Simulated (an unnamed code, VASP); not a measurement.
One calculation of SiO2, two programs

File INCAR:

```
PREC = Accurate
ENCUT = 520
EDIFF = 1E-6
ISMEAR = 0
SIGMA = 0.1
LREAL = False
LASPH = True
NELM = 60
ALGO = Normal
ISIF = 2
LWAVE = False
LCHARG = True
GGA = PE
LELF = True
LVHAR = True
NBANDS = 44
```

The input KPOINTS:

```
regular mesh
0
Gamma
  4 4 4
```

POSCAR

```
SiO2
1.0
    0.0000000000      3.7300469099      3.7300469099
    3.7300469099      3.7300469099      0.0000000000
   -3.7300469099      7.4600938198     -3.7300469099
Si O
4 8
Direct
    0.3750000000      0.3750000000      0.8750000000
    0.8750000000      0.8750000000      0.3750000000
    0.0000000000      0.0000000000      1.0000000000
    0.5000000000      0.5000000000      0.5000000000
    0.6875000000      0.1875000000      0.9375000000
    0.1875000000      0.6875000000      0.4375000000
    0.1875000000      0.1875000000      0.9375000000
    0.6875000000      0.6875000000      0.4375000000
    0.1875000000      0.6875000000      0.9375000000
    0.6875000000      0.1875000000      0.4375000000
    0.4375000000      0.4375000000      0.6875000000
    0.9375000000      0.9375000000      0.1875000000
```

Input for the unnamed code:

```yaml
crystal:
  lattice:
    - [0.0, 3.7300469099, 3.7300469099]
    - [3.7300469099, 3.7300469099, 0.0]
    - [-3.7300469099, 7.4600938198, -3.7300469099]
  atoms:
    - { symbol: Si, position: [0.375, 0.375, 0.875] }
    - { symbol: Si, position: [0.875, 0.875, 0.375] }
    - { symbol: Si, position: [0.0, 0.0, 1.0] }
    - { symbol: Si, position: [0.5, 0.5, 0.5] }
    - { symbol: O, position: [0.6875, 0.1875, 0.9375] }
    - { symbol: O, position: [0.1875, 0.6875, 0.4375] }
    - { symbol: O, position: [0.1875, 0.1875, 0.9375] }
    - { symbol: O, position: [0.6875, 0.6875, 0.4375] }
    - { symbol: O, position: [0.1875, 0.6875, 0.9375] }
    - { symbol: O, position: [0.6875, 0.1875, 0.4375] }
    - { symbol: O, position: [0.4375, 0.4375, 0.6875] }
    - { symbol: O, position: [0.9375, 0.9375, 0.1875] }
basis:
  ecutwfc: 420
kpoints:
  mp_grid: { grid: [4, 4, 4] }
hamiltonian:
  xc: pbe
scf:
  occupations: { method: gaussian, width: 0.1 }
  lower_state_search: "off"
output:
  forces: true
  stress: true
  eigenvalues: true
```

Alike in both runs: task single point; functional PBE; k mesh 4 × 4 × 4; occupations gaussian, width 0.1 eV; no spin polarisation.

|  | VASP | unnamed code |
| --- | --- | --- |
| version | VASP 6.6.1 | unnamed code |
| potentials or method | VASP PAW PBE potentials, release 64 (Si, O) | scalar-relativistic, plane waves, PAW |
| plane-wave cutoff (eV) | 520 | 420 |
| valence electrons in the cell | 64 | 64 |

```tsv
	VASP	unnamed code	unnamed code less VASP
gap on the k mesh at the Fermi level (eV)	5.37	5.37	+0.002
least direct gap on the mesh (eV)	5.37	5.37	+0.002
pressure (GPa)	0.1	0.0	-0.02
```

Cost of the runs:

- unnamed code: 4.4 s of wall time on 1 thread of an Intel Xeon Platinum 8488C (Sapphire Rapids), started by `dft run input.yaml --threads 1 --pin off --max-ram 2560MiB --backend cpu --events-out ev --progress --plain --runs-dir out`.

Each time is that of a single run on a shared host, so it is rough. A time includes anything else that the run computed. The unnamed code was a development build. These times show the scale of the cost.
